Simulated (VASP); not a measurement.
Crystal: HfB.

```
Hf B
1.0
     0.00000    2.31000    2.31000
     2.31000    0.00000    2.31000
     2.31000    2.31000    0.00000
Hf B
1 1
Cartesian
  2.3100 2.3100 2.3100
  0.0000 0.0000 0.0000
```

Base run:

```yaml
Program: VASP 6.6.1
Functional: LDA
Potentials_or_basis: VASP PAW LDA potentials, release 64 (Hf_pv, B)
Cutoff: 500 eV
k_mesh: 15 × 15 × 15
Occupations: fermi-dirac, width 0.05 eV
Spin: no spin polarisation
```

Its results: band gap on the k mesh zero (an odd number of electrons rules out a gap without spin polarisation); pressure 20.0 GPa.

**Question.** The run is repeated on the same cell with these changes: functional from LDA to PBEsol; potentials or basis from VASP PAW LDA potentials, release 64 (Hf_pv, B) to VASP PAW PBE potentials, release 64 (Hf_pv, B). What comes out?

**Answer.** Band gap on the k mesh zero (an odd number of electrons rules out a gap without spin polarisation); pressure 24.6 GPa.

Caveats: the cell stands under pressure; spin-orbit coupling is left out, which moves the levels of the heavy elements; an odd number of electrons without spin polarisation forces a metal; a magnetic or distorted state may lie lower; the PAW data sets were made with another functional, which shifts forces and pressure a little (at least some runs).

Wall-clock times with 2 atoms in the input: LDA single point, 14 s on one MPI rank of Intel Xeon 8481C; PBEsol single point, 31 s on one MPI rank of AMD EPYC (Zen 3). Launch command: `mpirun -np 1 vasp_std > vasp.out`. This isn't a like-for-like benchmark. The hosts were shared, so the times are rough.
